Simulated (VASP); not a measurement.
# Al3P4 (I-43d) in VASP: single point with r2SCAN

Aim: the single point of Al3P4 with r2SCAN.

Program: VASP 6.6.1. These are calculated values, not measurements. Logs are shortened: lines on timing, memory, paths and dates and some standing lists are left out, and cuts for length are marked.

### Step 1. The cell of the first run

It takes space group I-43d (No. 220, cubic). Conventional cell: a = 7.614 Å, b = 7.614 Å, c = 7.614 Å, α = 90.00°, β = 90.00°, γ = 90.00°. P (site symmetry 3) has 6 Al at 2.63 to 2.64 Å and 5 P at 2.84 to 3.30 Å within 3.5 Å. Within 3.6 Å of Al (site symmetry -4) lie 8 P at 2.63 to 2.64 Å and 8 Al at 3.56 Å.

### Step 2. Single point, r2SCAN

Contents of POSCAR:

```
Al3P4
1.0
   -3.8067900000      3.8067900000      3.8067900000
    3.8067900000     -3.8067900000      3.8067900000
    3.8067900000      3.8067900000     -3.8067900000
P Al
8 6
Direct
    0.1660000000      0.1660000000      0.1660000000
    0.8340000000      0.5000000000      0.0000000000
    0.5000000000      0.0000000000      0.3340000000
    0.0000000000      0.8340000000      0.5000000000
    0.3340000000      0.5000000000      0.0000000000
    0.6660000000      0.6660000000      0.6660000000
    0.0000000000      0.3340000000      0.5000000000
    0.5000000000      0.0000000000      0.8340000000
    0.2500000000      0.6250000000      0.3750000000
    0.3750000000      0.2500000000      0.6250000000
    0.7500000000      0.8750000000      0.1250000000
    0.1250000000      0.7500000000      0.8750000000
    0.6250000000      0.3750000000      0.2500000000
    0.8750000000      0.1250000000      0.7500000000
```

Contents of INCAR.step1:

```
PREC = Accurate
ENCUT = 550
ISMEAR = 1
SIGMA = 0.0855
LREAL = False
LASPH = True
NELM = 120
NBANDS = 42
GGA = PE
ALGO = Normal
EDIFF = 1E-5
LWAVE = True
LCHARG = False
GGA_COMPAT = False
```

Contents of INCAR.step2:

```
PREC = Accurate
ENCUT = 550
EDIFF = 1E-6
ISMEAR = 1
SIGMA = 0.0855
LREAL = False
LASPH = True
NELM = 120
ALGO = Normal
ISIF = 2
LWAVE = False
LCHARG = True
METAGGA = R2SCAN
LMIXTAU = True
LELF = True
LVHAR = True
NBANDS = 42
ISTART = 1
GGA_COMPAT = False
```

Contents of KPOINTS:

```
Automatic mesh
0
Gamma
  5 5 5
```

Potentials or basis: VASP PAW PBE potentials, release 64 (P, Al).

Launch:

```
> cat potpaw_PBE.64/P/POTCAR potpaw_PBE.64/Al/POTCAR > POTCAR
> cp INCAR.step1 INCAR
> mpirun -np 1 vasp_std > vasp.out
> cp INCAR.step2 INCAR
> mpirun -np 1 vasp_std > vasp.out
```

OUTCAR:

```text
PREC = Accurate
   ENCUT = 550
   EDIFF = 1E-6
   ISMEAR = 1
   LREAL = False
   LASPH = True
   NELM = 120
   ISIF = 2
   METAGGA = R2SCAN
   ISTART = 1

 ion  position               nearest neighbor table
   1  0.166  0.166  0.166-  11 2.63  12 2.63  14 2.63  10 2.64  13 2.64   9 2.64   3 2.84   5 2.84
                             7 2.84
   2  0.834  0.500  0.000-   9 2.63  12 2.63  14 2.63  13 2.64  11 2.64  10 2.64   4 2.84   6 2.84
                             8 2.84
   3  0.500  0.000  0.334-   9 2.63  10 2.63  14 2.63  12 2.64  13 2.64  11 2.64   1 2.84   7 2.84
                             5 2.84
   4  0.000  0.834  0.500-  10 2.63  11 2.63  14 2.63  12 2.64  13 2.64   9 2.64   6 2.84   8 2.84
                             2 2.84
   5  0.334  0.500  0.000-  10 2.63  11 2.63  13 2.63  12 2.64   9 2.64  14 2.64   1 2.84   3 2.84
                             7 2.84
   6  0.666  0.666  0.666-   9 2.63  10 2.63  13 2.63  12 2.64  11 2.64  14 2.64   2 2.84   4 2.84
                             8 2.84
   7  0.000  0.334  0.500-   9 2.63  12 2.63  13 2.63  14 2.64  11 2.64  10 2.64   1 2.84   5 2.84
                             3 2.84
   8  0.500  0.000  0.834-  11 2.63  12 2.63  13 2.63  10 2.64   9 2.64  14 2.64   2 2.84   6 2.84
                             4 2.84
   9  0.250  0.625  0.375-   2 2.63   3 2.63   6 2.63   7 2.63   5 2.64   1 2.64   4 2.64   8 2.64
[... 7 lines left out ...]
  13  0.625  0.375  0.250-   5 2.63   6 2.63   7 2.63   8 2.63   2 2.64   3 2.64   4 2.64   1 2.64

  14  0.875  0.125  0.750-   1 2.63   2 2.63   3 2.63   4 2.63   7 2.64   6 2.64   5 2.64   8 2.64

  LATTYP: Found a body centered cubic cell.
 ALAT       =     7.6135800000

  Lattice vectors:

 A1 = (  -3.8067900000,   3.8067900000,   3.8067900000)
 A2 = (   3.8067900000,  -3.8067900000,   3.8067900000)
 A3 = (   3.8067900000,   3.8067900000,  -3.8067900000)

Analysis of symmetry for initial positions (statically):
=====================================================================
 Subroutine PRICEL returns:
 Original cell was already a primitive cell.

 Routine SETGRP: Setting up the symmetry group for a
 body centered cubic supercell.

 Subroutine GETGRP returns: Found 24 space group operations
 (whereof  3 operations were pure point group operations)
 out of a pool of 48 trial point group operations.

The static configuration has the point symmetry C_3 .
 The point group associated with its full space group is T_d .

Analysis of symmetry for dynamics (positions and initial velocities):
=====================================================================
 Subroutine PRICEL returns:
 Original cell was already a primitive cell.

 Routine SETGRP: Setting up the symmetry group for a
 body centered cubic supercell.

 Subroutine GETGRP returns: Found 24 space group operations
 (whereof  3 operations were pure point group operations)
 out of a pool of 48 trial point group operations.

The dynamic configuration has the point symmetry C_3 .
 The point group associated with its full space group is T_d .

 Subroutine INISYM returns: Found 24 space group operations
 (whereof  3 operations are pure point group operations),
 and found     1 'primitive' translations

----------------------------------------------------------------------------------------

                                     Primitive cell

  volume of cell :     220.6667

  direct lattice vectors                    reciprocal lattice vectors
    -3.806790000  3.806790000  3.806790000     0.000000000  0.131344256  0.131344256
     3.806790000 -3.806790000  3.806790000     0.131344256  0.000000000  0.131344256
     3.806790000  3.806790000 -3.806790000     0.131344256  0.131344256  0.000000000

  length of vectors
     6.593553694  6.593553694  6.593553694     0.185748828  0.185748828  0.185748828

  position of ions in fractional coordinates (direct lattice)
     0.166000000  0.166000000  0.166000000
     0.834000000  0.500000000  0.000000000
     0.500000000  0.000000000  0.334000000
     0.000000000  0.834000000  0.500000000
     0.334000000  0.500000000  0.000000000
     0.666000000  0.666000000  0.666000000
     0.000000000  0.334000000  0.500000000
     0.500000000  0.000000000  0.834000000
     0.250000000  0.625000000  0.375000000
     0.375000000  0.250000000  0.625000000
     0.750000000  0.875000000  0.125000000
     0.125000000  0.750000000  0.875000000
[... 34 lines left out ...]

  Length of vectors
     0.037149766  0.037149766  0.037149766

  Shift w.r.t. Gamma in fractional coordinates (k-lattice)
     0.000000000  0.000000000  0.000000000

 Subroutine IBZKPT returns following result:
 ===========================================

 Found     10 irreducible k-points:

 Following reciprocal coordinates:
            Coordinates               Weight
  0.000000  0.000000  0.000000      1.000000
  0.200000  0.000000  0.000000     12.000000
  0.400000  0.000000  0.000000     12.000000
  0.200000  0.200000  0.000000     24.000000
  0.400000  0.200000  0.000000     24.000000
  0.200000  0.200000  0.200000      8.000000
 -0.200000  0.200000  0.200000      6.000000
 -0.400000  0.400000  0.200000     24.000000
 -0.400000 -0.400000  0.200000      8.000000
 -0.400000  0.400000  0.400000      6.000000
   k-points           NKPTS =     10   k-points in BZ     NKDIM =     10   number of bands    NBANDS=     42
   number of dos      NEDOS =    301   number of ions     NIONS =     14
   total plane-waves  NPLWV = 125000
   dimension x,y,z NGX =    50 NGY =   50 NGZ =   50
   dimension x,y,z NGXF=   100 NGYF=  100 NGZF=  100
   ions per type =               8   6
   NGX,Y,Z   is equivalent  to a cutoff of  12.61, 12.61, 12.61 a.u.
   NGXF,Y,Z  is equivalent  to a cutoff of  25.21, 25.21, 25.21 a.u.
 SYSTEM =  unknown system
   PREC   = accura    normal or accurate (medium, high low for compatibility)
   ISTART =      1    job   : 0-new  1-cont  2-samecut
   ICHARG =      0    charge: 1-file 2-atom 10-const
   ISPIN  =      1    spin polarized calculation?
   LNONCOLLINEAR =      F non collinear calculations
   LSORBIT =      F    spin-orbit coupling
   LASPH  =      T    aspherical Exc in radial PAW
   ENCUT  =  550.0 eV  40.42 Ry    6.36 a.u.  12.61 12.61 12.61*2*pi/ulx,y,z
   NELM   =    120;   NELMIN=  2; NELMDL=  0     # of ELM steps
   EDIFF  = 0.1E-05   stopping-criterion for ELM
   LREAL  =      F    real-space projection
   EDIFFG = 0.1E-04   stopping-criterion for IOM
   NSW    =      0    number of steps for IOM
   IBRION =     -1    ionic relax: 0-MD 1-quasi-New 2-CG
   NFREE  =      0    steps in history (QN), initial steepest desc. (CG)
   ISIF   =      2    stress and relaxation
   ISYM   =      2    0-nonsym 1-usesym 2-fastsym
   POTIM  = 0.5000    time-step for ionic-motion
   TEBEG  =    0.0;   TEEND  =   0.0 temperature during run
   PSTRESS=    0.0 pullay stress
   NELECT =      58.0000    total number of electrons
   NUPDOWN=      -1.0000    fix difference up-down
   EMIN   =  10.00;   EMAX   =-10.00  energy-range for DOS
   EFERMI =   0.00;   METHOD = LEGACY
   ISMEAR =     1;   SIGMA  =   0.09  broadening in eV -4-tet -1-fermi 0-gaus
   EFERMI_NEDOS =   21; number of points for ismear=-14 and -15
   IALGO  =     38    algorithm
   IMIX   =      4    mixing-type and parameters
     AMIX     =   0.40;   BMIX     =  1.00
     AMIX_MAG =   1.60;   BMIX_MAG =  1.00
  volume/ion in A,a.u.               =      15.76       106.37
  Fermi-wavevector in a.u.,A,eV,Ry     =   1.048669  1.981698 14.962428  1.099707
  Thomas-Fermi vector in A             =   2.183600
   LORBIT       =      0    0 simple, 1 ext, 2 COOP (PROOUT), +10 PAW based schemes
   METAGGA = R2SCAN    functional components
   LHFCALC =     F    Hartree Fock is set to
   AEXX    =    0.0000 exact exchange contribution
   IVDW    =     0    specifies the selected vdW correction
   LEPSILON=     F    determine dielectric tensor
   LRPA    =     F    only Hartree local field effects (RPA)
 non-spin polarized calculation
 Methfessel and Paxton  Order N= 1 SIGMA  =   0.09
  energy-cutoff  :      550.00
  volume of cell :      220.67
 maximum number of plane-waves:      6487
   NGX = 25   NGY = 25   NGZ = 25

 number of electron      58.0000001 magnetization

 Free energy of the ion-electron system (eV)
  ---------------------------------------------------
  ext. energy  EPLUGINS =         0.00000000
  ---------------------------------------------------
  free energy    TOTEN  =      -109.28946239 eV

  energy without entropy =     -109.29243645  energy(sigma->0) =     -109.29045374

 E-fermi :   8.2245     XC(G=0): -11.3295

 val. band max:        8.1956983438   @ k =   0.2000   0.2000   0.0000
 cond. band min:       8.2540154796   @ k =   0.4000   0.2000   0.0000
 fundamental gap:      0.0583171357
 Fermi energy:         8.2244739127

 k-point     1 :       0.0000    0.0000    0.0000
  band No.  band energies     occupation
      1      -6.6028      2.00000
      2      -3.7094      2.00000
      3      -3.0403      2.00000
      4      -3.0403      2.00000
      5      -3.0403      2.00000
      6      -2.2802      2.00000
[... 429 lines left out ...]
     40      13.8901      0.00000
     41      13.8901      0.00000
 [bands above 41 left out]

------------------------ aborting loop because EDIFF is reached ----------------------------------------

  FORCE on cell =-STRESS in cart. coord.  units (eV):
  Direction    XX          YY          ZZ          XY          YZ          ZX
  --------------------------------------------------------------------------------------
  -------------------------------------------------------------------------------------
  Total       -2.3746876     -2.3746876     -2.3746876      0.0000000      0.0000000      0.0000000
  in kB      -17.2417095    -17.2417095    -17.2417095      0.0000000      0.0000000      0.0000000
  external PRESSURE =     -17.2417095 kB  Pullay stress =       0.0000000 kB

 VOLUME and BASIS-vectors are now :
 -----------------------------------------------------------------------------
  energy-cutoff  :      550.00
  volume of cell :      220.67
      direct lattice vectors                 reciprocal lattice vectors
    -3.806790000  3.806790000  3.806790000     0.000000000  0.131344256  0.131344256
     3.806790000 -3.806790000  3.806790000     0.131344256  0.000000000  0.131344256
     3.806790000  3.806790000 -3.806790000     0.131344256  0.131344256  0.000000000

 POSITION                                       TOTAL-FORCE (eV/Angst)
 -----------------------------------------------------------------------------------
      0.63193      0.63193      0.63193        -0.110887     -0.110887     -0.110887
     -1.27147      1.27147      5.07826        -0.110887      0.110887      0.110887
     -0.63193      3.17486      0.63193         0.110887      0.110887     -0.110887
      5.07826     -1.27147      1.27147         0.110887     -0.110887      0.110887
      0.63193     -0.63193      3.17486        -0.110887      0.110887      0.110887
      2.53532      2.53532      2.53532        -0.110887     -0.110887     -0.110887
      3.17486      0.63193     -0.63193         0.110887     -0.110887      0.110887
      1.27147      5.07826     -1.27147         0.110887      0.110887     -0.110887
      2.85509     -0.00000      1.90339         0.000000     -0.000000     -0.000000
      1.90340      2.85509      0.00000         0.000000     -0.000000     -0.000000
      0.95170      0.00000      5.71019         0.000000     -0.000000     -0.000000
      5.71019      0.95170      0.00000         0.000000     -0.000000     -0.000000
     -0.00000      1.90340      2.85509         0.000000     -0.000000     -0.000000
      0.00000      5.71019      0.95170         0.000000     -0.000000     -0.000000
 -----------------------------------------------------------------------------------
    total drift:                               -0.000002     -0.000002     -0.000003

  FREE ENERGIE OF THE ION-ELECTRON SYSTEM (eV)
  ---------------------------------------------------
  free  energy   TOTEN  =      -109.2894623861 eV

  energy  without entropy=     -109.2924364478  energy(sigma->0) =     -109.29045374
```

It took 8.9 min on 1 thread of Intel Xeon (Emerald Rapids), shared host; peak memory 0.4 GiB.

What came out:

```
Free energy            : -109.2895 eV
Pressure               : -1.7 GPa
Largest force          : 0.192 eV/Å
Band gap on the k mesh : zero (bands 29 and 30 overlap by 0.86 eV)
```

Forces on the atoms (eV/Å):
```
P   -0.111 -0.111 -0.111
P   -0.111  0.111  0.111
P    0.111  0.111 -0.111
P    0.111 -0.111  0.111
P   -0.111  0.111  0.111
P   -0.111 -0.111 -0.111
P    0.111 -0.111  0.111
P    0.111  0.111 -0.111
Al   0.000  0.000  0.000
Al   0.000  0.000  0.000
Al   0.000  0.000  0.000
Al   0.000  0.000  0.000
Al   0.000  0.000  0.000
Al   0.000  0.000  0.000
```

Levels at points of the mesh, in eV from the Fermi level:
```
           k point  band 26  band 27  band 28  band 29  band 30  band 31  band 32  band 33
(0.00, 0.00, 0.00)    -0.20     0.03     0.03     0.03     1.05     1.05     1.05     1.61
```

Caveat: the PAW data sets were made with another functional, which shifts forces and pressure a little.

The gap in the log of VASP goes by the Fermi energy; the results here count the filled bands.